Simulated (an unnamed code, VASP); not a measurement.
**One calculation of CdF2, two programs**

```
Cd F
1.0
     0.00000    2.69400    2.69400
     2.69400    0.00000    2.69400
     2.69400    2.69400    0.00000
Cd F
1 2
Direct
  0.00000 0.00000 0.00000
  0.25000 0.25000 0.25000
  0.75000 0.75000 0.75000
```

Alike in both runs: task electric field gradients; functional PBE; k mesh 8 × 8 × 8; occupations fermi-dirac, width 0.02 eV; no spin polarisation.

```csv
,VASP,unnamed code
version,VASP 6.6.1,unnamed code
potentials or method,"VASP PAW PBE potentials, release 64 (Cd, F)","plane-wave PAW, scalar-relativistic"
plane-wave cutoff (eV),520,420
valence electrons in the cell,26,34
```

|  | VASP | unnamed code | unnamed code less VASP |
| --- | --- | --- | --- |
| gap on the k mesh at the Fermi level (eV) | 3.07 | 3.10 | +0.033 |
| pressure (GPa) | 6.2 | 5.5 | -0.74 |

VASP's potentials hold 26 valence electrons a cell and the unnamed code's 34, so a difference there can come from the potentials and not from the codes.

How long it took:

|  | VASP | unnamed code |
| --- | --- | --- |
| wall time | not given | 3 s |
| run on | 1 core | 1 thread |
| processor | Intel Xeon 6975P-C (Granite Rapids) | Arm Neoverse V2 |
| launch command | `mpirun -np 1 vasp_std > vasp.out` | `dft run input.yaml --threads 1 --pin off --max-ram 3072MiB --backend cpu --events-out ev --progress --plain --runs-dir out` |

Each time is that of a single run on a shared host, so it is rough. A run may also have computed things that aren't shown. The unnamed code was a development build.
